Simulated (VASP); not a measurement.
# Au (Fm-3m) in VASP: notebook

The runs below take Au through single point, relaxation of cell and atoms, with LDA.

All numbers are computed with VASP 6.6.1; they aren't measurements. Logs are shortened: lines on timing, memory, paths and dates and some standing lists are left out, and cuts for length are marked.

### Step 1. The cell of the first run

It takes space group Fm-3m (No. 225, cubic). The conventional cell has a = 3.926 Å, b = 3.926 Å, c = 3.926 Å, α = 90.00°, β = 90.00°, γ = 90.00°. Within 3.7 Å of Au (site symmetry m-3m) lie 12 Au at 2.78 Å.

### Step 2. Single point, LDA (15.13 Å³/atom)

The input, INCAR:

```
SYSTEM = Au
PREC = Accurate
ENCUT = 500
EDIFF = 1E-6
ISMEAR = -1
SIGMA = 0.1
LREAL = .False.
LASPH = .True.
NELM = 120
ALGO = Normal
ISIF = 2
LWAVE = .False.
LCHARG = .False.
GGA = CA
NBANDS = 12
GGA_COMPAT = .False.
```

The input, KPOINTS:

```
Automatic mesh
0
Gamma
  17 17 17
  0 0 0
```

The input, POSCAR:

```
Au
1.0
    0.0000000000      1.9630972717      1.9630972717
    1.9630972717      0.0000000000      1.9630972717
    1.9630972717      1.9630972717      0.0000000000
Au
1
Direct
    0.0000000000      0.0000000000      0.0000000000
```

Potentials or basis: VASP PAW LDA potentials, release 64 (Au).

Started as:

```bash
$ cat potpaw_LDA.64/Au/POTCAR > POTCAR
$ mpirun -np 1 vasp_std > vasp.out
```

OUTCAR:

```text
SYSTEM = Au
   PREC = Accurate
   ENCUT = 500
   EDIFF = 1E-6
   ISMEAR = -1
   LREAL = .False.
   LASPH = .True.
   NELM = 120
   ISIF = 2
   GGA = CA

 ion  position               nearest neighbor table
   1  0.000  0.000  0.000-

  LATTYP: Found a face centered cubic cell.
 ALAT       =     3.9261945434

  Lattice vectors:

 A1 = (   0.0000000000,   1.9630972717,   1.9630972717)
 A2 = (   1.9630972717,   0.0000000000,   1.9630972717)
 A3 = (   1.9630972717,   1.9630972717,   0.0000000000)

Analysis of symmetry for initial positions (statically):
=====================================================================
 Subroutine PRICEL returns:
 Original cell was already a primitive cell.

 Routine SETGRP: Setting up the symmetry group for a
 face centered cubic supercell.

 Subroutine GETGRP returns: Found 48 space group operations
 (whereof 48 operations were pure point group operations)
 out of a pool of 48 trial point group operations.

The static configuration has the point symmetry O_h .

Analysis of symmetry for dynamics (positions and initial velocities):
=====================================================================
 Subroutine PRICEL returns:
 Original cell was already a primitive cell.

 Routine SETGRP: Setting up the symmetry group for a
 face centered cubic supercell.

 Subroutine GETGRP returns: Found 48 space group operations
 (whereof 48 operations were pure point group operations)
 out of a pool of 48 trial point group operations.

The dynamic configuration has the point symmetry O_h .

 Subroutine INISYM returns: Found 48 space group operations
 (whereof 48 operations are pure point group operations),
 and found     1 'primitive' translations

----------------------------------------------------------------------------------------

                                     Primitive cell

  volume of cell :      15.1306

  direct lattice vectors                    reciprocal lattice vectors
     0.000000000  1.963097272  1.963097272    -0.254699554  0.254699554  0.254699554
     1.963097272  0.000000000  1.963097272     0.254699554 -0.254699554  0.254699554
     1.963097272  1.963097272  0.000000000     0.254699554  0.254699554 -0.254699554

  length of vectors
     2.776238786  2.776238786  2.776238786     0.441152569  0.441152569  0.441152569

  position of ions in fractional coordinates (direct lattice)
     0.000000000  0.000000000  0.000000000
[... 81 lines left out ...]
   NFREE  =      0    steps in history (QN), initial steepest desc. (CG)
   ISIF   =      2    stress and relaxation
   ISYM   =      2    0-nonsym 1-usesym 2-fastsym
   POTIM  = 0.5000    time-step for ionic-motion
   TEBEG  =    0.0;   TEEND  =   0.0 temperature during run
   PSTRESS=    0.0 pullay stress
   NELECT =      11.0000    total number of electrons
   NUPDOWN=      -1.0000    fix difference up-down
   EMIN   =  10.00;   EMAX   =-10.00  energy-range for DOS
   EFERMI =   0.00;   METHOD = LEGACY
   ISMEAR =    -1;   SIGMA  =   0.10  broadening in eV -4-tet -1-fermi 0-gaus
   EFERMI_NEDOS =   21; number of points for ismear=-14 and -15
   IALGO  =     38    algorithm
   IMIX   =      4    mixing-type and parameters
     AMIX     =   0.40;   BMIX     =  1.00
     AMIX_MAG =   1.60;   BMIX_MAG =  1.00
  volume/ion in A,a.u.               =      15.13       102.11
  Fermi-wavevector in a.u.,A,eV,Ry     =   1.472043  2.781758 29.482619  2.166911
  Thomas-Fermi vector in A             =   2.587106
   LORBIT       =      0    0 simple, 1 ext, 2 COOP (PROOUT), +10 PAW based schemes
   GGA     = CA    functional components
   LHFCALC =     F    Hartree Fock is set to
   AEXX    =    0.0000 exact exchange contribution
   IVDW    =     0    specifies the selected vdW correction
   LEPSILON=     F    determine dielectric tensor
   LRPA    =     F    only Hartree local field effects (RPA)
 non-spin polarized calculation
  energy-cutoff  :      500.00
  volume of cell :       15.13
 maximum number of plane-waves:       392
   NGX = 11   NGY = 11   NGZ = 11

 number of electron      11.0000001 magnetization

 Free energy of the ion-electron system (eV)
  ---------------------------------------------------
  ext. energy  EPLUGINS =         0.00000000
  ---------------------------------------------------
  free energy    TOTEN  =        -4.35025044 eV

  energy without entropy =       -4.34275582  energy(sigma->0) =       -4.34650313

 E-fermi :  11.5438     XC(G=0): -13.6816

 val. band max:       11.5085184129   @ k =  -0.4118   0.1176   0.0000
 cond. band min:      11.6052398782   @ k =   0.4706   0.4118   0.0000
 fundamental gap:      0.0967214653
 Fermi energy:        11.5438219823

 k-point     1 :       0.0000    0.0000    0.0000
  band No.  band energies     occupation
      1       0.1931      2.00000
      2       6.0218      2.00000
      3       6.0218      2.00000
      4       6.0218      2.00000
      5       7.9136      2.00000
      6       7.9136      2.00000
      7      25.6740      0.00000
      8      30.3237      0.00000
      9      30.3237      0.00000
     10      30.3237      0.00000
     11      35.7582      0.00000
     12      41.8403      0.00000
[... 331 lines left out ...]
 k-point    24 :      -0.1176    0.0588    0.0000
  band No.  band energies     occupation
      1       1.0159      2.00000
      2       5.7200      2.00000
      3       6.2933      2.00000
      4       6.3250      2.00000
      5       7.6421      2.00000
      6       7.9934      2.00000
      7      26.6581      0.00000
      8      27.3550      0.00000
      9      30.4490      0.00000
     10      31.9836      0.00000
     11      35.3779      0.00000
     12      38.3174      0.00000

 [... further k-points ...]

------------------------ aborting loop because EDIFF is reached ----------------------------------------

  FORCE on cell =-STRESS in cart. coord.  units (eV):
  Direction    XX          YY          ZZ          XY          YZ          ZX
  --------------------------------------------------------------------------------------
  -------------------------------------------------------------------------------------
  Total        2.2287330      2.2287330      2.2287330      0.0000000      0.0000000     -0.0000000
  in kB      236.0006335    236.0006335    236.0006335      0.0000000      0.0000000     -0.0000000
  external PRESSURE =     236.0006335 kB  Pullay stress =       0.0000000 kB

 VOLUME and BASIS-vectors are now :
 -----------------------------------------------------------------------------
  energy-cutoff  :      500.00
  volume of cell :       15.13
      direct lattice vectors                 reciprocal lattice vectors
     0.000000000  1.963097272  1.963097272    -0.254699554  0.254699554  0.254699554
     1.963097272  0.000000000  1.963097272     0.254699554 -0.254699554  0.254699554
     1.963097272  1.963097272  0.000000000     0.254699554  0.254699554 -0.254699554

 POSITION                                       TOTAL-FORCE (eV/Angst)
 -----------------------------------------------------------------------------------
      0.00000      0.00000      0.00000         0.000000      0.000000      0.000000
 -----------------------------------------------------------------------------------
    total drift:                                0.000000      0.000000     -0.000000

  FREE ENERGIE OF THE ION-ELECTRON SYSTEM (eV)
  ---------------------------------------------------
  free  energy   TOTEN  =        -4.3502504421 eV

  energy  without entropy=       -4.3427558152  energy(sigma->0) =       -4.34650313
```

stdout:

```text
POSCAR found type information on POSCAR Au
 POSCAR found :  1 types and       1 ions
 scaLAPACK will be used
 LDA part: xc-table for (Slater(with rela. corr.)+CA(PZ))
 , standard interpolation
 POSCAR, INCAR and KPOINTS ok, starting setup
 FFT: planning ... GRIDC
 FFT: planning ... GRID_SOFT
 FFT: planning ... GRID
 WAVECAR not read
 entering main loop
```

Run time: 41 s. Hardware: 1 thread of Intel Xeon 8481C, shared host; peak memory 0.14 GiB.

What came out:

- Free energy: -4.3503 eV
- Pressure: 23.6 GPa
- Band gap on the k mesh: zero (an odd number of electrons rules out a gap without spin polarisation)

Levels at points of the mesh, in eV from the Fermi level:
| k point | band 3 | band 4 | band 5 | band 6 | band 7 | band 8 | band 9 | band 10 |
| --- | --- | --- | --- | --- | --- | --- | --- | --- |
| (0.00, 0.00, 0.00) | -5.52 | -5.52 | -3.63 | -3.63 | 14.13 | 18.78 | 18.78 | 18.78 |

Caveat: the cell stands under pressure; spin-orbit coupling is left out, which moves the levels of the heavy elements.

### Step 3. Relaxation of cell and atoms, LDA

This run uses another cell than the first one, of 16.56 Å³/atom.

The input, INCAR:

```
SYSTEM = Au
  ALGO = Normal
  EDIFF = 1E-7
  EDIFFG = -0.005
  ENCUT = 500
  GGA_COMPAT = .False.
  IBRION = 2
  ISIF = 3
  ISMEAR = -1
  LASPH = .True.
  LCHARG = .False.
  LREAL = .False.
  LWAVE = .False.
  NELM = 120
  NELMIN = 4
  NSW = 60
  PREC = Accurate
  SIGMA = 0.1
```

The input, KPOINTS:

```
k-points
0
Gamma
  17 17 17
  0 0 0
```

The input, POSCAR:

```
Au
1.0
    0.0000000000      2.0229441107      2.0229441107
    2.0229441107      0.0000000000      2.0229441107
    2.0229441107      2.0229441107      0.0000000000
Au
1
Direct
    0.0000000000      0.0000000000      0.0000000000
```

Potentials or basis: VASP PAW LDA potentials, release 64 (Au).

Started as:

```bash
$ cat potpaw_LDA.64/Au/POTCAR > POTCAR
$ mpirun -np 1 vasp_std > vasp.out
```

Wall time 26 s (1 thread of Intel Xeon 8481C, shared host); peak memory 0.16 GiB.

It converged, with:

| Property | Result |
| --- | --- |
| Free energy | -4.4499 eV |
| Relaxed volume | 16.62 Å³/atom |
| Relaxed cell | a = 2.864 Å, b = 2.864 Å, c = 2.864 Å, α = 60.00°, β = 60.00°, γ = 60.00° |
| Space group after relaxing (to 0.1 Å) | Fm-3m (No. 225) |
| Energy gained by relaxing | 0.1 meV/atom |
| Ionic steps | 3 |
| Pressure after relaxing | 0.0 GPa |
| Band gap on the k mesh | zero (an odd number of electrons rules out a gap without spin polarisation) |

The path:
```csv
step,energy change (eV),largest force (eV/Å),pressure (GPa),volume (Å³)
1,0.0000,0.0000,0.68,16.56
2,0.0003,0.0000,-1.25,16.73
3,-0.0001,0.0000,-0.02,16.62
```

Final structure:
```xyz
1
Lattice="0.0000 2.0253 2.0253 2.0253 0.0000 2.0253 2.0253 2.0253 0.0000" Properties=species:S:1:pos:R:3 pbc="T T T"
Au    0.0000    0.0000    0.0000
```

Levels at points of the mesh, in eV from the Fermi level:
| k point | band 3 | band 4 | band 5 | band 6 | band 7 | band 8 | band 9 |
| --- | --- | --- | --- | --- | --- | --- | --- |
| (0.00, 0.00, 0.00) | -4.93 | -4.93 | -3.32 | -3.32 | 14.37 | 18.47 | 18.47 |

Caveat: spin-orbit coupling is left out, which moves the levels of the heavy elements.

The gap in the log of VASP goes by the Fermi energy; the results here count the filled bands.